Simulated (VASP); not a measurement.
A run of VASP 6.6.1 is set up as follows.

The input INCAR:

```
SYSTEM = Cd
PREC = Accurate ; ENCUT = 520
EDIFF = 1E-7 ; ISMEAR = -1
SIGMA = 0.05 ; LREAL = .FALSE.
LASPH = .TRUE. ; NELM = 80
ALGO = Normal ; ISIF = 2
LWAVE = .FALSE. ; LCHARG = .FALSE.
GGA = PE ; NBANDS = 19
```

The input KPOINTS:

```
Automatic mesh
0
G
  16 16 7
  0 0 0
```

POSCAR

```
Cd
1.0
    2.9788725081      0.0000000000      0.0000000000
   -1.4894362540      2.5797792666      0.0000000000
    0.0000000000      0.0000000000      5.6176500000
Cd
2
Direct
    0.3944761432      0.7114263101      0.2705548583
    0.6666666667      0.3333333333      0.7500000000
```

Potentials or basis: VASP PAW PBE potentials, release 64 (Cd).

The run is started by

```bash
$ cat potpaw_PBE.64/Cd/POTCAR > POTCAR
$ mpirun -np 1 vasp_std > vasp.out
```

**Question.** What does it give for the pressure?

**Answer.** 3.5 GPa.

**Question.** Estimate the largest force.

**Answer.** 0.257 eV/Å.

Stress tensor (GPa, compression positive):
```
4.10 0.15 0.10
0.15 3.86 0.13
0.10 0.13 2.65
```

Caveat: the cell differs from its parent crystal (atom 1 (Cd) moved by [0.11547, 0.11547, 0.11547] A); the cell stands under pressure.

Timing: the PBE single point behind this (2 atoms in its input) took 5.3 min of wall time on one MPI rank of Intel Xeon 8259CL. The host was shared with other jobs, which can slow a run.
